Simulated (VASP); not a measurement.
# Mg (Fm-3m) in VASP: notebook

Runs on Mg. Level: PBEsol. Tasks: single point, relaxation of cell and atoms.

Program: VASP 6.6.1. These are calculated values, not measurements. Logs are shortened: lines on timing, memory, paths and dates and some standing lists are left out, and cuts for length are marked.

## 1. The cell of the first run

The structure is cubic, space group Fm-3m (No. 225). Conventional cell: a = 3.776 Å, b = 3.776 Å, c = 3.776 Å, α = 90.00°, β = 90.00°, γ = 90.00°. Mg (site symmetry m-3m) has 12 Mg at 2.67 Å within 3.5 Å.

This isn't the form of Mg at room conditions, which is hcp.

## 2. Single point, PBEsol

File INCAR:

```
PREC = Accurate
ENCUT = 520
EDIFF = 1E-6
ISMEAR = 0
SIGMA = 0.1
LREAL = F
LASPH = T
NELM = 80
ALGO = Fast
ISIF = 2
LWAVE = F
LCHARG = F
GGA = PS
NBANDS = 7
```

File KPOINTS:

```
Automatic mesh
0
Gamma
  8 8 8
```

File POSCAR:

```
Mg
1.0
    0.0000000000      1.8878987010      1.8878987010
    1.8878987010      0.0000000000      1.8878987010
    1.8878987010      1.8878987010      0.0000000000
Mg
1
Direct
    0.0000000000      0.0000000000      0.0000000000
```

Potentials or basis: VASP PAW PBE potentials, release 64 (Mg).

Run with:

```sh
$ cat potpaw_PBE.64/Mg/POTCAR > POTCAR
$ mpirun -np 1 vasp_std > vasp.out
```

OUTCAR:

```text
PREC = Accurate
   ENCUT = 520
   EDIFF = 1E-6
   ISMEAR = 0
   LREAL = F
   LASPH = T
   NELM = 80
   ISIF = 2
   GGA = PS

 ion  position               nearest neighbor table
   1  0.000  0.000  0.000-

  LATTYP: Found a face centered cubic cell.
 ALAT       =     3.7757974020

  Lattice vectors:

 A1 = (   0.0000000000,   1.8878987010,   1.8878987010)
 A2 = (   1.8878987010,   0.0000000000,   1.8878987010)
 A3 = (   1.8878987010,   1.8878987010,   0.0000000000)

Analysis of symmetry for initial positions (statically):
=====================================================================
 Subroutine PRICEL returns:
 Original cell was already a primitive cell.

 Routine SETGRP: Setting up the symmetry group for a
 face centered cubic supercell.

 Subroutine GETGRP returns: Found 48 space group operations
 (whereof 48 operations were pure point group operations)
 out of a pool of 48 trial point group operations.

The static configuration has the point symmetry O_h .

Analysis of symmetry for dynamics (positions and initial velocities):
=====================================================================
 Subroutine PRICEL returns:
 Original cell was already a primitive cell.

 Routine SETGRP: Setting up the symmetry group for a
 face centered cubic supercell.

 Subroutine GETGRP returns: Found 48 space group operations
 (whereof 48 operations were pure point group operations)
 out of a pool of 48 trial point group operations.

The dynamic configuration has the point symmetry O_h .

 Subroutine INISYM returns: Found 48 space group operations
 (whereof 48 operations are pure point group operations),
 and found     1 'primitive' translations

----------------------------------------------------------------------------------------

                                     Primitive cell

  volume of cell :      13.4576

  direct lattice vectors                    reciprocal lattice vectors
     0.000000000  1.887898701  1.887898701    -0.264844718  0.264844718  0.264844718
     1.887898701  0.000000000  1.887898701     0.264844718 -0.264844718  0.264844718
     1.887898701  1.887898701  0.000000000     0.264844718  0.264844718 -0.264844718

  length of vectors
     2.669891947  2.669891947  2.669891947     0.458724509  0.458724509  0.458724509

  position of ions in fractional coordinates (direct lattice)
     0.000000000  0.000000000  0.000000000

  ion indices of the primitive-cell ions
   primitive index   ion index
                 1           1

----------------------------------------------------------------------------------------

 KPOINTS: Automatic mesh

Automatic generation of k-mesh.
 Grid dimensions read from file:
 generate k-points for:    8    8    8

 Generating k-lattice:

  Cartesian coordinates                     Fractional coordinates (reciprocal lattice)
    -0.033105590  0.033105590  0.033105590     0.125000000  0.000000000  0.000000000
     0.033105590 -0.033105590  0.033105590     0.000000000  0.125000000  0.000000000
     0.033105590  0.033105590 -0.033105590     0.000000000  0.000000000  0.125000000

  Length of vectors
     0.057340564  0.057340564  0.057340564

  Shift w.r.t. Gamma in fractional coordinates (k-lattice)
     0.000000000  0.000000000  0.000000000

 Subroutine IBZKPT returns following result:
 ===========================================

 Found     29 irreducible k-points:

 Following reciprocal coordinates:
            Coordinates               Weight
  0.000000  0.000000  0.000000      1.000000
  0.125000  0.000000  0.000000      8.000000
  0.250000  0.000000  0.000000      8.000000
  0.375000  0.000000  0.000000      8.000000
  0.500000  0.000000  0.000000      4.000000
  0.125000  0.125000  0.000000      6.000000
[... 16 lines left out ...]
  0.500000  0.250000  0.125000     48.000000
 -0.375000  0.250000  0.125000     24.000000
 [... further k-points ...]
   k-points           NKPTS =     29   k-points in BZ     NKDIM =     29   number of bands    NBANDS=      7
   number of dos      NEDOS =    301   number of ions     NIONS =      1
   total plane-waves  NPLWV =   8000
   dimension x,y,z NGX =    20 NGY =   20 NGZ =   20
   dimension x,y,z NGXF=    40 NGYF=   40 NGZF=   40
   ions per type =               1
   NGX,Y,Z   is equivalent  to a cutoff of  12.45, 12.45, 12.45 a.u.
   NGXF,Y,Z  is equivalent  to a cutoff of  24.91, 24.91, 24.91 a.u.
 SYSTEM =  unknown system
   PREC   = accura    normal or accurate (medium, high low for compatibility)
   ISTART =      0    job   : 0-new  1-cont  2-samecut
   ICHARG =      2    charge: 1-file 2-atom 10-const
   ISPIN  =      1    spin polarized calculation?
   LNONCOLLINEAR =      F non collinear calculations
   LSORBIT =      F    spin-orbit coupling
   LASPH  =      T    aspherical Exc in radial PAW
   ENCUT  =  520.0 eV  38.22 Ry    6.18 a.u.   4.96  4.96  4.96*2*pi/ulx,y,z
   NELM   =     80;   NELMIN=  2; NELMDL= -5     # of ELM steps
   EDIFF  = 0.1E-05   stopping-criterion for ELM
   LREAL  =      F    real-space projection
   EDIFFG = 0.1E-04   stopping-criterion for IOM
   NSW    =      0    number of steps for IOM
   IBRION =     -1    ionic relax: 0-MD 1-quasi-New 2-CG
   NFREE  =      0    steps in history (QN), initial steepest desc. (CG)
   ISIF   =      2    stress and relaxation
   ISYM   =      2    0-nonsym 1-usesym 2-fastsym
   POTIM  = 0.5000    time-step for ionic-motion
   TEBEG  =    0.0;   TEEND  =   0.0 temperature during run
   PSTRESS=    0.0 pullay stress
   NELECT =       2.0000    total number of electrons
   NUPDOWN=      -1.0000    fix difference up-down
   EMIN   =  10.00;   EMAX   =-10.00  energy-range for DOS
   EFERMI =   0.00;   METHOD = LEGACY
   ISMEAR =     0;   SIGMA  =   0.10  broadening in eV -4-tet -1-fermi 0-gaus
   EFERMI_NEDOS =   21; number of points for ismear=-14 and -15
   IALGO  =     68    algorithm
   IMIX   =      4    mixing-type and parameters
     AMIX     =   0.40;   BMIX     =  1.00
     AMIX_MAG =   1.60;   BMIX_MAG =  1.00
  volume/ion in A,a.u.               =      13.46        90.82
  Fermi-wavevector in a.u.,A,eV,Ry     =   0.867154  1.638683 10.230979  0.751956
  Thomas-Fermi vector in A             =   1.985647
   LORBIT       =      0    0 simple, 1 ext, 2 COOP (PROOUT), +10 PAW based schemes
   GGA     = PS    functional components
   LHFCALC =     F    Hartree Fock is set to
   AEXX    =    0.0000 exact exchange contribution
   IVDW    =     0    specifies the selected vdW correction
   LEPSILON=     F    determine dielectric tensor
   LRPA    =     F    only Hartree local field effects (RPA)
 non-spin polarized calculation
 RMM-DIIS sequential band-by-band and
 Gauss-broadening in eV      SIGMA  =   0.10
  energy-cutoff  :      520.00
  volume of cell :       13.46
 maximum number of plane-waves:       380
   NGX =  9   NGY =  9   NGZ =  9

 number of electron       2.0000000 magnetization

 Free energy of the ion-electron system (eV)
  ---------------------------------------------------
  ext. energy  EPLUGINS =         0.00000000
  ---------------------------------------------------
  free energy    TOTEN  =        -0.71691208 eV

  energy without entropy =       -0.71180788  energy(sigma->0) =       -0.71435998

 E-fermi :   5.9480     XC(G=0): -10.4024

 val. band max:        5.9173926210   @ k =   0.5000   0.1250   0.0000
 cond. band min:       5.9616628890   @ k =  -0.3750   0.2500   0.1250
 fundamental gap:      0.0442702681
 Fermi energy:         5.9480160205

 k-point     1 :       0.0000    0.0000    0.0000
  band No.  band energies     occupation
      1      -3.4648      2.00000
      2      22.1266      0.00000
      3      22.1266      0.00000
      4      22.1266      0.00000
      5      25.3062      0.00000
      6      27.5405      0.00000
      7      27.5405      0.00000

 k-point     2 :       0.1250    0.0000    0.0000
  band No.  band energies     occupation
      1      -2.9669      2.00000
      2      17.9156      0.00000
      3      21.8088      0.00000
      4      21.8088      0.00000
      5      25.7221      0.00000
      6      27.6315      0.00000
      7      27.6315      0.00000

 k-point     3 :       0.2500    0.0000    0.0000
  band No.  band energies     occupation
      1      -1.5000      2.00000
      2      12.7429      0.00000
      3      21.2031      0.00000
      4      21.2031      0.00000
      5      24.4944      0.00000
      6      26.3130      0.00000
      7      26.3130      0.00000

 k-point     4 :       0.3750    0.0000    0.0000
  band No.  band energies     occupation
      1       0.8553      2.00000
      2       8.1378      0.00000
      3      20.7048      0.00000
      4      20.7048      0.00000
      5      23.8540      0.00000
      6      25.1245      0.00000
      7      25.1245      0.00000

 k-point     5 :       0.5000    0.0000    0.0000
  band No.  band energies     occupation
      1       3.4645      2.00000
      2       4.7825      2.00000
      3      20.5132      0.00000
      4      20.5132      0.00000
      5      23.7169      0.00000
      6      24.7191      0.00000
      7      24.7191      0.00000

 k-point     6 :       0.1250    0.1250    0.0000
  band No.  band energies     occupation
      1      -2.8019      2.00000
      2      18.8722      0.00000
      3      20.3783      0.00000
      4      20.3783      0.00000
      5      23.4893      0.00000
      6      28.3147      0.00000
      7      29.8712      0.00000

 k-point     7 :       0.2500    0.1250    0.0000
  band No.  band energies     occupation
      1      -1.6609      2.00000
      2      14.6119      0.00000
      3      19.4380      0.00000
      4      19.5930      0.00000
      5      22.2979      0.00000
      6      27.8059      0.00000
      7      29.6485      0.00000

 k-point     8 :       0.3750    0.1250    0.0000
  band No.  band energies     occupation
      1       0.3947      2.00000
      2       9.9232      0.00000
      3      18.0594      0.00000
      4      19.0651      0.00000
      5      22.2439      0.00000
      6      28.2050      0.00000
      7      28.5649      0.00000

 k-point     9 :       0.5000    0.1250    0.0000
  band No.  band energies     occupation
      1       3.1831      2.00000
      2       5.9174      1.33504
      3      16.9202      0.00000
      4      19.3200      0.00000
      5      22.5000      0.00000
      6      26.7602      0.00000
      7      28.0920      0.00000

 k-point    10 :      -0.3750    0.1250    0.0000
  band No.  band energies     occupation
      1       2.2055      2.00000
      2       7.1361      0.00000
      3      16.3643      0.00000
      4      20.2780      0.00000
      5      23.5145      0.00000
      6      25.7499      0.00000
      7      27.6465      0.00000

 k-point    11 :      -0.2500    0.1250    0.0000
  band No.  band energies     occupation
      1      -0.3864      2.00000
      2      11.3878      0.00000
      3      16.5568      0.00000
      4      21.9968      0.00000
      5      24.8699      0.00000
      6      25.1242      0.00000
      7      27.7719      0.00000
[... 51 lines left out ...]
 k-point    17 :      -0.2500    0.2500    0.0000
  band No.  band energies     occupation
      1       1.6165      2.00000
      2      10.0991      0.00000
      3      12.5024      0.00000
      4      20.0882      0.00000
      5      22.8922      0.00000
      6      27.2669      0.00000
      7      30.8756      0.00000

 k-point    18 :       0.3750    0.3750    0.0000
  band No.  band energies     occupation
      1       2.2322      2.00000
      2      11.4035      0.00000
      3      13.7478      0.00000
      4      16.9201      0.00000
      5      16.9201      0.00000
      6      23.3820      0.00000
      7      35.9830      0.00000

 k-point    19 :       0.5000    0.3750    0.0000
  band No.  band energies     occupation
      1       4.4185      2.00000
      2       8.9572      0.00000
      3      11.4315      0.00000
      4      16.8115      0.00000
      5      17.6753      0.00000
      6      24.5367      0.00000
      7      35.5606      0.00000

 k-point    20 :      -0.3750    0.3750    0.0000
  band No.  band energies     occupation
      1       6.7552      0.00000
      2       6.8841      0.00000
      3       9.3638      0.00000
      4      17.3649      0.00000
      5      18.9784      0.00000
      6      28.3942      0.00000
      7      33.5341      0.00000

 k-point    21 :       0.5000    0.5000    0.0000
  band No.  band energies     occupation
      1       5.8389      1.87729
      2       6.9178      0.00000
      3      13.0974      0.00000
      4      16.4858      0.00000
      5      16.4858      0.00000
      6      22.6129      0.00000
      7      38.2886      0.00000

 k-point    22 :       0.3750    0.2500    0.1250
  band No.  band energies     occupation
      1      -0.2286      2.00000
      2      12.8129      0.00000
      3      15.1341      0.00000
      4      19.3291      0.00000
      5      22.2556      0.00000
      6      27.6745      0.00000
      7      28.5774      0.00000

 k-point    23 :       0.5000    0.2500    0.1250
  band No.  band energies     occupation
      1       2.0677      2.00000
      2       9.1150      0.00000
      3      13.8207      0.00000
      4      17.6020      0.00000
      5      23.7142      0.00000
      6      26.5081      0.00000
      7      29.8861      0.00000

 k-point    24 :      -0.3750    0.2500    0.1250
  band No.  band energies     occupation
      1       4.5622      2.00000
      2       5.9617      0.84696
      3      13.6563      0.00000
      4      16.9118      0.00000
      5      24.5869      0.00000
      6      25.2243      0.00000
      7      33.0281      0.00000

 [... further k-points ...]

------------------------ aborting loop because EDIFF is reached ----------------------------------------

  FORCE on cell =-STRESS in cart. coord.  units (eV):
  Direction    XX          YY          ZZ          XY          YZ          ZX
  --------------------------------------------------------------------------------------
  -------------------------------------------------------------------------------------
  Total        4.4562407      4.4562407      4.4562407      0.0000000      0.0000000      0.0000000
  in kB      530.5339247    530.5339247    530.5339247      0.0000000      0.0000000      0.0000000
  external PRESSURE =     530.5339247 kB  Pullay stress =       0.0000000 kB

 VOLUME and BASIS-vectors are now :
 -----------------------------------------------------------------------------
  energy-cutoff  :      520.00
  volume of cell :       13.46
      direct lattice vectors                 reciprocal lattice vectors
     0.000000000  1.887898701  1.887898701    -0.264844718  0.264844718  0.264844718
     1.887898701  0.000000000  1.887898701     0.264844718 -0.264844718  0.264844718
     1.887898701  1.887898701  0.000000000     0.264844718  0.264844718 -0.264844718

 POSITION                                       TOTAL-FORCE (eV/Angst)
 -----------------------------------------------------------------------------------
      0.00000      0.00000      0.00000        -0.000000     -0.000000      0.000000
 -----------------------------------------------------------------------------------
    total drift:                                0.000000      0.000000     -0.000000

  FREE ENERGIE OF THE ION-ELECTRON SYSTEM (eV)
  ---------------------------------------------------
  free  energy   TOTEN  =        -0.7169120778 eV

  energy  without entropy=       -0.7118078845  energy(sigma->0) =       -0.71435998
```

Run time: 6 s. Hardware: 1 thread of Intel Xeon 8259CL, shared host; peak memory 0.12 GiB.

What came out:

* Free energy: -0.7169 eV
* Pressure: 53.1 GPa
* Band gap on the k mesh: zero (bands 1 and 2 overlap by 3.12 eV)

Caveat: the k points lie up to 0.36 Å⁻¹ apart, too coarse for converged energies and pressures of a metal; the PAW data sets were made with another functional, which shifts forces and pressure a little.

(Continued in part 2 of 3.)
